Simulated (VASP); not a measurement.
# InSe in VASP: single point with PBEsol+D3(BJ)

Aim: the single point of InSe with PBEsol+D3(BJ).

Program: VASP 6.6.1. These are calculated values, not measurements. Logs are shortened: lines on timing, memory, paths and dates and some standing lists are left out, and cuts for length are marked.

## (1) The cell of the first run

The cell holds a slab with vacuum, 4 atoms: a = 3.950 Å, b = 3.950 Å, c = 26.221 Å, α = 90.00°, β = 90.00°, γ = 120.00°.

## (2) Single point, PBEsol+D3(BJ)

The input, INCAR:

```
PREC = Accurate
ENCUT = 400
EDIFF = 1E-6
ISMEAR = 0
SIGMA = 0.04
LREAL = False
LASPH = True
NELM = 120
ALGO = Normal
ISIF = 2
LWAVE = False
LCHARG = False
LDIPOL = True
IDIPOL = 3
DIPOL = 0.5 0.5 0.616
GGA = PS
IVDW = 12
NBANDS = 27
GGA_COMPAT = False
NELMDL = -8
```

The input, KPOINTS:

```
Automatic mesh
0
Gamma
  12 12 1
```

The input, POSCAR:

```
InSe
1.0
    3.9499754790      0.0000000000      0.0000000000
   -1.9749877395      3.4207791091      0.0000000000
    0.0000000000      0.0000000000     26.2208421905
Se In
2 2
Direct
    1.0000000000      0.6666666667      0.5126704387
    1.0000000000      0.6666666667      0.7186823906
    0.6666666667      1.0000000000      0.5639663067
    0.6666666667      1.0000000000      0.6691125667
```

Potentials or basis: VASP PAW PBE potentials, release 64 (Se, In_d).

On the command line:

```console
$ cat potpaw_PBE.64/Se/POTCAR potpaw_PBE.64/In_d/POTCAR > POTCAR
$ mpirun -np 1 vasp_std > vasp.out
```

OUTCAR:

```text
PREC = Accurate
   ENCUT = 400
   EDIFF = 1E-6
   ISMEAR = 0
   LREAL = False
   LASPH = True
   NELM = 120
   ISIF = 2
   GGA = PS
   IVDW = 12
   NELMDL = -8
 IVDW          = 12

 ion  position               nearest neighbor table
   1  0.000  0.667  0.513-   3 2.65   3 2.65   3 2.65
   2  0.000  0.667  0.719-   4 2.62   4 2.62   4 2.62
   3  0.667  0.000  0.564-   1 2.65   1 2.65   1 2.65   4 2.76
   4  0.667  0.000  0.669-   2 2.62   2 2.62   2 2.62   3 2.76

  LATTYP: Found a hexagonal cell.
 ALAT       =     3.9499754790
 C/A-ratio  =     6.6382291054

  Lattice vectors:

 A1 = (   3.9499754790,   0.0000000000,   0.0000000000)
 A2 = (  -1.9749877395,   3.4207791091,   0.0000000000)
 A3 = (   0.0000000000,   0.0000000000,  26.2208421905)

Analysis of symmetry for initial positions (statically):
=====================================================================
 Subroutine PRICEL returns:
 Original cell was already a primitive cell.

 Routine SETGRP: Setting up the symmetry group for a
 hexagonal supercell.

 Subroutine GETGRP returns: Found  6 space group operations
 (whereof  1 operations were pure point group operations)
 out of a pool of 24 trial point group operations.

The static configuration has the point symmetry C_1 .
 The point group associated with its full space group is C_3v.

Analysis of symmetry for dynamics (positions and initial velocities):
=====================================================================
 Subroutine PRICEL returns:
 Original cell was already a primitive cell.

 Routine SETGRP: Setting up the symmetry group for a
 hexagonal supercell.

 Subroutine GETGRP returns: Found  6 space group operations
 (whereof  1 operations were pure point group operations)
 out of a pool of 24 trial point group operations.

The dynamic configuration has the point symmetry C_1 .
 The point group associated with its full space group is C_3v.

 Subroutine INISYM returns: Found  6 space group operations
 (whereof  1 operations are pure point group operations),
 and found     1 'primitive' translations

----------------------------------------------------------------------------------------

                                     Primitive cell

  volume of cell :     354.2959

  direct lattice vectors                    reciprocal lattice vectors
     3.949975479  0.000000000  0.000000000     0.253166129  0.146165532  0.000000000
    -1.974987739  3.420779109  0.000000000     0.000000000  0.292331065  0.000000000
     0.000000000  0.000000000 26.220842191     0.000000000  0.000000000  0.038137600

  length of vectors
     3.949975479  3.949975479 26.220842191     0.292331065  0.292331065  0.038137600

  position of ions in fractional coordinates (direct lattice)
     1.000000000  0.666666667  0.512670439
     1.000000000  0.666666667  0.718682391
     0.666666667  0.000000000  0.563966307
     0.666666667  0.000000000  0.669112567

  ion indices of the primitive-cell ions
   primitive index   ion index
                 1           1
                 2           2
                 3           3
                 4           4

----------------------------------------------------------------------------------------

 KPOINTS: Automatic mesh

Automatic generation of k-mesh.
 Grid dimensions read from file:
 generate k-points for:   12   12    1

 Generating k-lattice:

  Cartesian coordinates                     Fractional coordinates (reciprocal lattice)
     0.021097177  0.012180461  0.000000000     0.083333333  0.000000000  0.000000000
     0.000000000  0.024360922  0.000000000     0.000000000  0.083333333  0.000000000
     0.000000000  0.000000000  0.038137600     0.000000000  0.000000000  1.000000000

  Length of vectors
     0.024360922  0.024360922  0.038137600

  Shift w.r.t. Gamma in fractional coordinates (k-lattice)
     0.000000000  0.000000000  0.000000000

 Subroutine IBZKPT returns following result:
 ===========================================

 Found     19 irreducible k-points:

 Following reciprocal coordinates:
            Coordinates               Weight
  0.000000  0.000000  0.000000      1.000000
  0.083333 -0.000000  0.000000      6.000000
  0.166667 -0.000000  0.000000      6.000000
  0.250000 -0.000000  0.000000      6.000000
  0.333333 -0.000000  0.000000      6.000000
  0.416667 -0.000000  0.000000      6.000000
[... 11 lines left out ...]
  0.333333  0.250000  0.000000     12.000000
  0.333333  0.333333  0.000000      2.000000
   k-points           NKPTS =     19   k-points in BZ     NKDIM =     19   number of bands    NBANDS=     27
   number of dos      NEDOS =    301   number of ions     NIONS =      4
   total plane-waves  NPLWV = 141120
   dimension x,y,z NGX =    28 NGY =   28 NGZ =  180
   dimension x,y,z NGXF=    56 NGYF=   56 NGZF=  360
   ions per type =               2   2
   NGX,Y,Z   is equivalent  to a cutoff of  11.78, 11.78, 11.41 a.u.
   NGXF,Y,Z  is equivalent  to a cutoff of  23.57, 23.57, 22.82 a.u.
 SYSTEM =  unknown system
   PREC   = accura    normal or accurate (medium, high low for compatibility)
   ISTART =      0    job   : 0-new  1-cont  2-samecut
   ICHARG =      2    charge: 1-file 2-atom 10-const
   ISPIN  =      1    spin polarized calculation?
   LNONCOLLINEAR =      F non collinear calculations
   LSORBIT =      F    spin-orbit coupling
   LASPH  =      T    aspherical Exc in radial PAW
   ENCUT  =  400.0 eV  29.40 Ry    5.42 a.u.   6.44  6.44 42.76*2*pi/ulx,y,z
   NELM   =    120;   NELMIN=  2; NELMDL= -8     # of ELM steps
   EDIFF  = 0.1E-05   stopping-criterion for ELM
   LREAL  =      F    real-space projection
   EDIFFG = 0.1E-04   stopping-criterion for IOM
   NSW    =      0    number of steps for IOM
   IBRION =     -1    ionic relax: 0-MD 1-quasi-New 2-CG
   NFREE  =      0    steps in history (QN), initial steepest desc. (CG)
   ISIF   =      2    stress and relaxation
   ISYM   =      2    0-nonsym 1-usesym 2-fastsym
   POTIM  = 0.5000    time-step for ionic-motion
   TEBEG  =    0.0;   TEEND  =   0.0 temperature during run
   PSTRESS=    0.0 pullay stress
   NELECT =      38.0000    total number of electrons
   NUPDOWN=      -1.0000    fix difference up-down
   EMIN   =  10.00;   EMAX   =-10.00  energy-range for DOS
   EFERMI =   0.00;   METHOD = LEGACY
   ISMEAR =     0;   SIGMA  =   0.04  broadening in eV -4-tet -1-fermi 0-gaus
   EFERMI_NEDOS =   21; number of points for ismear=-14 and -15
   IALGO  =     38    algorithm
   IMIX   =      4    mixing-type and parameters
     AMIX     =   0.40;   BMIX     =  1.00
     AMIX_MAG =   1.60;   BMIX_MAG =  1.00
  volume/ion in A,a.u.               =      88.57       597.73
  Fermi-wavevector in a.u.,A,eV,Ry     =   0.777823  1.469872  8.231638  0.605008
  Thomas-Fermi vector in A             =   1.880590
   LORBIT       =      0    0 simple, 1 ext, 2 COOP (PROOUT), +10 PAW based schemes
   GGA     = PS    functional components
   LHFCALC =     F    Hartree Fock is set to
   AEXX    =    0.0000 exact exchange contribution
   IVDW    =    12    specifies the selected vdW correction
   LEPSILON=     F    determine dielectric tensor
   LRPA    =     F    only Hartree local field effects (RPA)
 non-spin polarized calculation
 Gauss-broadening in eV      SIGMA  =   0.04
  energy-cutoff  :      400.00
  volume of cell :      354.30
 maximum number of plane-waves:      6493
 NGX is ok and might be reduce to    28
   NGX = 13   NGY = 13   NGZ = 85

 number of electron      37.9999987 magnetization

 dipolmoment           0.000000      0.000000     -0.007520 electrons x Angstroem

 Free energy of the ion-electron system (eV)
  ---------------------------------------------------
  ext. energy  EPLUGINS =         0.00000000
  ---------------------------------------------------
  free energy    TOTEN  =       -15.54393381 eV

  energy without entropy =      -15.54393381  energy(sigma->0) =      -15.54393381

 E-fermi :  -2.8471     XC(G=0):  -3.3384

 val. band max:       -3.0797030455   @ k =   0.1667  -0.0000   0.0000
 cond. band min:      -1.2020610119   @ k =   0.0000   0.0000   0.0000
 fundamental gap:      1.8776420335
 Fermi energy:        -2.8470668198

 k-point     1 :       0.0000    0.0000    0.0000
  band No.  band energies     occupation
      1     -16.9638      2.00000
      2     -16.7686      2.00000
      3     -16.7686      2.00000
      4     -16.6823      2.00000
      5     -16.6823      2.00000
      6     -16.6200      2.00000
[... 19 lines left out ...]
     26       3.2301      0.00000
     27       3.3170      0.00000

 k-point     2 :       0.0833   -0.0000    0.0000
  band No.  band energies     occupation
      1     -16.9637      2.00000
      2     -16.8019      2.00000
      3     -16.7667      2.00000
      4     -16.6957      2.00000
      5     -16.6789      2.00000
      6     -16.6417      2.00000
[... 19 lines left out ...]
     26       3.2120      0.00000
     27       3.3194      0.00000

 k-point     3 :       0.1667   -0.0000    0.0000
  band No.  band energies     occupation
      1     -16.9708      2.00000
      2     -16.8684      2.00000
      3     -16.7628      2.00000
      4     -16.7537      2.00000
      5     -16.6681      2.00000
      6     -16.6654      2.00000
[... 19 lines left out ...]
     26       3.1465      0.00000
     27       3.5516      0.00000

 k-point     4 :       0.2500   -0.0000    0.0000
  band No.  band energies     occupation
      1     -17.0117      2.00000
      2     -16.9046      2.00000
      3     -16.8307      2.00000
      4     -16.7605      2.00000
      5     -16.6778      2.00000
      6     -16.6504      2.00000
[... 19 lines left out ...]
     26       3.4179      0.00000
     27       3.9442      0.00000

 k-point     5 :       0.3333   -0.0000    0.0000
  band No.  band energies     occupation
      1     -17.0703      2.00000
      2     -16.9102      2.00000
      3     -16.8930      2.00000
      4     -16.7605      2.00000
      5     -16.6872      2.00000
      6     -16.6303      2.00000
[... 19 lines left out ...]
     26       3.8351      0.00000
     27       4.4995      0.00000

 k-point     6 :       0.4167   -0.0000    0.0000
  band No.  band energies     occupation
      1     -17.1121      2.00000
      2     -16.9400      2.00000
      3     -16.9021      2.00000
      4     -16.7616      2.00000
      5     -16.6935      2.00000
      6     -16.6145      2.00000
[... 294 lines left out ...]
      1     -17.1251      2.00000
      2     -16.9551      2.00000
      3     -16.9000      2.00000
      4     -16.7768      2.00000
      5     -16.6813      2.00000
      6     -16.6220      2.00000
[... 19 lines left out ...]
     26       4.6171      0.00000
     27       5.1606      0.00000

 k-point    17 :       0.2500    0.2500    0.0000
  band No.  band energies     occupation
      1     -17.1092      2.00000
      2     -16.9405      2.00000
      3     -16.9015      2.00000
      4     -16.7795      2.00000
      5     -16.6739      2.00000
      6     -16.6329      2.00000
[... 19 lines left out ...]
     26       4.6364      0.00000
     27       4.7509      0.00000

 k-point    18 :       0.3333    0.2500    0.0000
  band No.  band energies     occupation
      1     -17.1239      2.00000
      2     -16.9555      2.00000
      3     -16.8994      2.00000
      4     -16.7851      2.00000
      5     -16.6692      2.00000
      6     -16.6331      2.00000
[... 19 lines left out ...]
     26       4.8948      0.00000
     27       4.9817      0.00000

 k-point    19 :       0.3333    0.3333    0.0000
  band No.  band energies     occupation
      1     -17.1270      2.00000
      2     -16.9592      2.00000
      3     -16.8986      2.00000
      4     -16.7892      2.00000
      5     -16.6610      2.00000
      6     -16.6399      2.00000
[... 19 lines left out ...]
     26       4.8908      0.00000
     27       5.2006      0.00000

------------------------ aborting loop because EDIFF is reached ----------------------------------------

 vacuum level on the upper side and lower side of the slab       (xc-potential included)        -0.185        -0.089

 Edisp (eV)   -0.83166

 E8    (eV) :    -0.5846

  FORCE on cell =-STRESS in cart. coord.  units (eV):
  Direction    XX          YY          ZZ          XY          YZ          ZX
  --------------------------------------------------------------------------------------
  -------------------------------------------------------------------------------------
  Total      -0.30299    -0.30299    -0.48859     0.00000    -0.00000     0.00000
  in kB      -1.37014    -1.37014    -2.20949     0.00000    -0.00000     0.00000
  external pressure =       -1.65 kB  Pullay stress =        0.00 kB

 VOLUME and BASIS-vectors are now :
 -----------------------------------------------------------------------------
  energy-cutoff  :      400.00
  volume of cell :      354.30
      direct lattice vectors                 reciprocal lattice vectors
     3.949975479  0.000000000  0.000000000     0.253166129  0.146165532  0.000000000
    -1.974987739  3.420779109  0.000000000     0.000000000  0.292331065  0.000000000
     0.000000000  0.000000000 26.220842191     0.000000000  0.000000000  0.038137600

 POSITION                                       TOTAL-FORCE (eV/Angst)
 -----------------------------------------------------------------------------------
     -1.31666      2.28052     13.44265        -0.000000      0.000000      0.297938
     -1.31666      2.28052     18.84446        -0.000000     -0.000000      0.027859
      2.63332      0.00000     14.78767         0.000000      0.000000     -0.271188
      2.63332      0.00000     17.54470        -0.000000      0.000000     -0.054609
 -----------------------------------------------------------------------------------
    total drift:                               -0.000107      0.000006     -0.000526

  FREE ENERGIE OF THE ION-ELECTRON SYSTEM (eV)
  ---------------------------------------------------
  free  energy   TOTEN  =       -16.3755969670 eV

  energy  without entropy=      -16.3755969670  energy(sigma->0) =      -16.37559697

 vacuum level on the upper side and lower side of the slab         2.831         2.930
```

Wall time 4.2 min (1 thread of Intel Xeon (Emerald Rapids), shared host); peak memory 0.42 GiB.

What came out:

- Free energy: -16.3756 eV
- Largest force: 0.298 eV/Å
- Band gap on the k mesh: 1.88 eV (least direct gap 1.96 eV)
- Dispersion energy per atom: -0.208 eV

Forces in eV/Å, atoms in the order of the input:
```
Se   0.000  0.000  0.298
Se   0.000  0.000  0.028
In   0.000  0.000 -0.271
In   0.000  0.000 -0.055
```

Caveat: the PAW data sets were made with another functional, which shifts forces and pressure a little; spin-orbit coupling is left out, which moves the levels of the heavy elements.
